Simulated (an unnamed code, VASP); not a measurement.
**Zr3H: VASP beside the unnamed code**

```
Zr H
1.0
     0.00000    4.24238    0.00000
     0.00000    0.00000    4.24238
     8.48475    0.00000    0.00000
Zr H
6 2
Direct
  0.50000 0.50000 0.00000
  0.50000 0.50000 0.50000
  0.00000 0.50000 0.25000
  0.00000 0.50000 0.75000
  0.50000 0.00000 0.25000
  0.50000 0.00000 0.75000
  0.00000 0.00000 0.50000
  0.00000 0.00000 0.00000
```

Alike in both runs: task single point; functional PBE; k mesh 6 × 6 × 4; occupations gaussian, width 0.1 eV; no spin polarisation.

|  | VASP | unnamed code |
| --- | --- | --- |
| version | VASP 6.6.1 | unnamed code |
| potentials or method | VASP PAW PBE potentials, release 64 (Zr_sv, H) | scalar-relativistic, plane waves, PAW |
| plane-wave cutoff (eV) | 520 | 420 |
| valence electrons in the cell | 74 | 74 |

```csv
,VASP,unnamed code,unnamed code less VASP
gap on the k mesh at the Fermi level (eV),none,none,-
pressure (GPa),0.0,0.0,-0.01
```

A gap of «none» marks a metal or a gap that the smearing closes.

Cost of the runs:

- unnamed code: 5.8 s of wall time on 1 thread of an Intel Xeon 6975P-C (Granite Rapids), started by `dft run input.yaml --threads 1 --pin off --max-ram 2560MiB --backend cpu --events-out ev --progress --plain --runs-dir out`.

Each time is that of a single run on a shared host, so it is rough. A time includes anything else that the run computed. The unnamed code was a development build. These times show the scale of the cost.
